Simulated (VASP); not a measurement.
# HfCS2O in VASP: further runs, part 2 of 2

VASP 6.6.1.

## 5. Single point, PBE+D3(BJ)

The input, INCAR:

```
SYSTEM = HfCS2O
PREC = Accurate
ENCUT = 520
EDIFF = 1E-6
ISMEAR = 0
SIGMA = 0.05
LREAL = .FALSE.
LASPH = .TRUE.
NELM = 120
ALGO = Normal
ISIF = 2
LWAVE = .FALSE.
LCHARG = .FALSE.
LDIPOL = .TRUE.
IDIPOL = 3
DIPOL = 0.5 0.5 0.354
GGA = PE
IVDW = 12
NBANDS = 24
GGA_COMPAT = .FALSE.
NELMDL = -8
```

The input, KPOINTS:

```
regular mesh
0
G
  9 9 1
  0 0 0
```

The input, POSCAR:

```
HfCS2O
1.0
    3.5128933307      0.0000000000      0.0000000000
   -1.7564466654      3.0422548652      0.0000000000
    0.0000000000      0.0000000000     22.0900026297
Hf S O C
1 2 1 1
Direct
    0.0000000000      0.0000000000      0.2521503238
    0.3333333333      0.6666666667      0.3232232585
    0.3333333333      0.6666666667      0.1810773890
    1.0000000000      1.0000000000      0.4816659739
    1.0000000000      1.0000000000      0.5337257232
```

Potentials or basis: VASP PAW PBE potentials, release 64 (Hf_pv, S, O, C).

Started as:

```sh
$ cat potpaw_PBE.64/Hf_pv/POTCAR potpaw_PBE.64/S/POTCAR potpaw_PBE.64/O/POTCAR potpaw_PBE.64/C/POTCAR > POTCAR
$ mpirun -np 1 vasp_std > vasp.out
```

OUTCAR:

```text
SYSTEM = HfCS2O
   PREC = Accurate
   ENCUT = 520
   EDIFF = 1E-6
   ISMEAR = 0
   LREAL = .FALSE.
   LASPH = .TRUE.
   NELM = 120
   ISIF = 2
   GGA = PE
   IVDW = 12
   NELMDL = -8
 IVDW          = 12

 ion  position               nearest neighbor table
   1  0.000  0.000  0.252-   2 2.56   2 2.56   2 2.56   3 2.56   3 2.56   3 2.56
   2  0.333  0.667  0.323-   1 2.56   1 2.56   1 2.56
   3  0.333  0.667  0.181-   1 2.56   1 2.56   1 2.56
   4  0.000  0.000  0.482-   5 1.15
   5  0.000  0.000  0.534-   4 1.15

  LATTYP: Found a hexagonal cell.
 ALAT       =     3.5128933307
 C/A-ratio  =     6.2882645586

  Lattice vectors:

 A1 = (   3.5128933307,   0.0000000000,   0.0000000000)
 A2 = (  -1.7564466654,   3.0422548652,   0.0000000000)
 A3 = (   0.0000000000,   0.0000000000,  22.0900026297)

Analysis of symmetry for initial positions (statically):
=====================================================================
 Subroutine PRICEL returns:
 Original cell was already a primitive cell.

 Routine SETGRP: Setting up the symmetry group for a
 hexagonal supercell.

 Subroutine GETGRP returns: Found  6 space group operations
 (whereof  6 operations were pure point group operations)
 out of a pool of 24 trial point group operations.

The static configuration has the point symmetry C_3v.

Analysis of symmetry for dynamics (positions and initial velocities):
=====================================================================
 Subroutine PRICEL returns:
 Original cell was already a primitive cell.

 Routine SETGRP: Setting up the symmetry group for a
 hexagonal supercell.

 Subroutine GETGRP returns: Found  6 space group operations
 (whereof  6 operations were pure point group operations)
 out of a pool of 24 trial point group operations.

The dynamic configuration has the point symmetry C_3v.

 Subroutine INISYM returns: Found  6 space group operations
 (whereof  6 operations are pure point group operations),
 and found     1 'primitive' translations

----------------------------------------------------------------------------------------

                                     Primitive cell

  volume of cell :     236.0784

  direct lattice vectors                    reciprocal lattice vectors
     3.512893331  0.000000000  0.000000000     0.284665632  0.164351779  0.000000000
    -1.756446665  3.042254865  0.000000000     0.000000000  0.328703558  0.000000000
     0.000000000  0.000000000 22.090002630     0.000000000  0.000000000  0.045269347

  length of vectors
     3.512893331  3.512893331 22.090002630     0.328703558  0.328703558  0.045269347

  position of ions in fractional coordinates (direct lattice)
     0.000000000  0.000000000  0.252150324
     0.333333333  0.666666667  0.323223259
     0.333333333  0.666666667  0.181077389
     0.000000000  0.000000000  0.481665974
     0.000000000  0.000000000  0.533725723

  ion indices of the primitive-cell ions
   primitive index   ion index
                 1           1
                 2           2
                 3           3
                 4           4
                 5           5
[... 35 lines left out ...]
  0.222222  0.111111  0.000000     12.000000
  0.333333  0.111111  0.000000     12.000000
  0.444444  0.111111  0.000000      6.000000
  0.222222  0.222222  0.000000      6.000000
  0.333333  0.222222  0.000000     12.000000
  0.333333  0.333333  0.000000      2.000000
   k-points           NKPTS =     12   k-points in BZ     NKDIM =     12   number of bands    NBANDS=     24
   number of dos      NEDOS =    301   number of ions     NIONS =      5
   total plane-waves  NPLWV = 131712
   dimension x,y,z NGX =    28 NGY =   28 NGZ =  168
   dimension x,y,z NGXF=    56 NGYF=   56 NGZF=  336
   ions per type =               1   2   1   1
   NGX,Y,Z   is equivalent  to a cutoff of  13.25, 13.25, 12.64 a.u.
   NGXF,Y,Z  is equivalent  to a cutoff of  26.50, 26.50, 25.29 a.u.
 SYSTEM =  HfCS2O
   PREC   = accura    normal or accurate (medium, high low for compatibility)
   ISTART =      0    job   : 0-new  1-cont  2-samecut
   ICHARG =      2    charge: 1-file 2-atom 10-const
   ISPIN  =      1    spin polarized calculation?
   LNONCOLLINEAR =      F non collinear calculations
   LSORBIT =      F    spin-orbit coupling
   LASPH  =      T    aspherical Exc in radial PAW
   ENCUT  =  520.0 eV  38.22 Ry    6.18 a.u.   6.53  6.53 41.07*2*pi/ulx,y,z
   NELM   =    120;   NELMIN=  2; NELMDL= -8     # of ELM steps
   EDIFF  = 0.1E-05   stopping-criterion for ELM
   LREAL  =      F    real-space projection
   EDIFFG = 0.1E-04   stopping-criterion for IOM
   NSW    =      0    number of steps for IOM
   IBRION =     -1    ionic relax: 0-MD 1-quasi-New 2-CG
   NFREE  =      0    steps in history (QN), initial steepest desc. (CG)
   ISIF   =      2    stress and relaxation
   ISYM   =      2    0-nonsym 1-usesym 2-fastsym
   POTIM  = 0.5000    time-step for ionic-motion
   TEBEG  =    0.0;   TEEND  =   0.0 temperature during run
   PSTRESS=    0.0 pullay stress
   NELECT =      32.0000    total number of electrons
   NUPDOWN=      -1.0000    fix difference up-down
   EMIN   =  10.00;   EMAX   =-10.00  energy-range for DOS
   EFERMI =   0.00;   METHOD = LEGACY
   ISMEAR =     0;   SIGMA  =   0.05  broadening in eV -4-tet -1-fermi 0-gaus
   EFERMI_NEDOS =   21; number of points for ismear=-14 and -15
   IALGO  =     38    algorithm
   IMIX   =      4    mixing-type and parameters
     AMIX     =   0.40;   BMIX     =  1.00
     AMIX_MAG =   1.60;   BMIX_MAG =  1.00
  volume/ion in A,a.u.               =      47.22       318.63
  Fermi-wavevector in a.u.,A,eV,Ry     =   0.840955  1.589174  9.622111  0.707205
  Thomas-Fermi vector in A             =   1.955421
   LORBIT       =      0    0 simple, 1 ext, 2 COOP (PROOUT), +10 PAW based schemes
   GGA     = PE    functional components
   LHFCALC =     F    Hartree Fock is set to
   AEXX    =    0.0000 exact exchange contribution
   IVDW    =    12    specifies the selected vdW correction
   LEPSILON=     F    determine dielectric tensor
   LRPA    =     F    only Hartree local field effects (RPA)
 non-spin polarized calculation
 Gauss-broadening in eV      SIGMA  =   0.05
  energy-cutoff  :      520.00
  volume of cell :      236.08
 maximum number of plane-waves:      6479
 NGX is ok and might be reduce to    28
   NGX = 13   NGY = 13   NGZ = 83

 dipolmoment           0.000000      0.000000     -0.001759 electrons x Angstroem

 number of electron      32.0000004 magnetization

 dipolmoment           0.000000      0.000000      0.021501 electrons x Angstroem

 Free energy of the ion-electron system (eV)
  ---------------------------------------------------
  ext. energy  EPLUGINS =         0.00000000
  ---------------------------------------------------
  free energy    TOTEN  =       -37.02860192 eV

  energy without entropy =      -37.02860192  energy(sigma->0) =      -37.02860192

 E-fermi :  -3.2269     XC(G=0):  -4.3972

 val. band max:       -3.4830142154   @ k =   0.1111   0.1111   0.0000
 cond. band min:      -2.3835409174   @ k =   0.4444   0.0000   0.0000
 fundamental gap:      1.0994732980
 Fermi energy:        -3.2268798980

 k-point     1 :       0.0000    0.0000    0.0000
  band No.  band energies     occupation
      1     -33.6201      2.00000
      2     -33.5979      2.00000
      3     -33.5979      2.00000
      4     -26.2133      2.00000
      5     -16.0731      2.00000
      6     -14.6613      2.00000
[... 313 lines left out ...]
     23       3.2645      0.00000
     24       4.5016      0.00000

------------------------ aborting loop because EDIFF is reached ----------------------------------------

 vacuum level on the upper side and lower side of the slab       (xc-potential included)         0.081        -0.288

 Edisp (eV)   -0.85573

 E8    (eV) :    -0.3642

  FORCE on cell =-STRESS in cart. coord.  units (eV):
  Direction    XX          YY          ZZ          XY          YZ          ZX
  --------------------------------------------------------------------------------------
  -------------------------------------------------------------------------------------
  Total      -0.18763    -0.18763    -1.30856     0.00000     0.00000     0.00000
  in kB      -1.27335    -1.27335    -8.88074     0.00000     0.00000     0.00000
  external pressure =       -3.81 kB  Pullay stress =        0.00 kB

 VOLUME and BASIS-vectors are now :
 -----------------------------------------------------------------------------
  energy-cutoff  :      520.00
  volume of cell :      236.08
      direct lattice vectors                 reciprocal lattice vectors
     3.512893331  0.000000000  0.000000000     0.284665632  0.164351779  0.000000000
    -1.756446665  3.042254865  0.000000000     0.000000000  0.328703558  0.000000000
     0.000000000  0.000000000 22.090002630     0.000000000  0.000000000  0.045269347

 POSITION                                       TOTAL-FORCE (eV/Angst)
 -----------------------------------------------------------------------------------
      0.00000      0.00000      5.57000        -0.000000     -0.000000      0.014862
     -0.00000      2.02817      7.14000        -0.000000     -0.000000     -0.044159
     -0.00000      2.02817      4.00000        -0.000000      0.000000      0.069770
      0.00000      0.00000     10.64000         0.000000     -0.000000      0.695650
      0.00000      0.00000     11.79000        -0.000000     -0.000000     -0.736123
 -----------------------------------------------------------------------------------
    total drift:                                0.000000      0.000000      0.000793

  FREE ENERGIE OF THE ION-ELECTRON SYSTEM (eV)
  ---------------------------------------------------
  free  energy   TOTEN  =       -37.8843360764 eV

  energy  without entropy=      -37.8843360764  energy(sigma->0) =      -37.88433608

 vacuum level on the upper side and lower side of the slab         3.706         3.333
```

It took 3.8 min on 1 thread of Intel Xeon 8259CL, shared host; peak memory 0.41 GiB.

What came out:

```yaml
Free_energy: -37.8843 eV
Largest_force: 0.736 eV/Å
Band_gap_on_the_k_mesh: 1.10 eV (least direct gap 1.43 eV)
Dispersion_energy_per_atom: -0.171 eV
```

Forces on the atoms (eV/Å):
```
Hf   0.000  0.000  0.015
S    0.000  0.000 -0.044
S    0.000  0.000  0.070
O    0.000  0.000  0.696
C    0.000  0.000 -0.736
```

Levels at points of the mesh, in eV from the valence-band top:
| k point | band 13 | band 14 | band 15 | band 16 | band 17 | band 18 | band 19 | band 20 |
| --- | --- | --- | --- | --- | --- | --- | --- | --- |
| (0.00, 0.00, 0.00) | -1.38 | -0.37 | -0.37 | -0.32 | 2.78 | 4.37 | 4.37 | 4.38 |

Caveat: spin-orbit coupling is left out, which moves the levels of the heavy elements.

## 6. Overview

```tsv
cell	gap on the mesh (eV)	largest force (eV/Å)
as given, atomic positions A	1.09	0.74
as given, atomic positions B	1.10	0.74
as given, atomic positions C	1.10	0.74
```

Alike in all rows: task single point; level PBE+D3(BJ); potentials or basis VASP PAW PBE potentials, release 64 (Hf_pv, S, O, C); no spin polarisation; k mesh 9 × 9 × 1; cutoff (eV) 520; smearing gaussian 0.05 eV.

Caveats: spin-orbit coupling is left out, which moves the levels of the heavy elements.

Absolute energies hang on the potentials; compare differences alone.
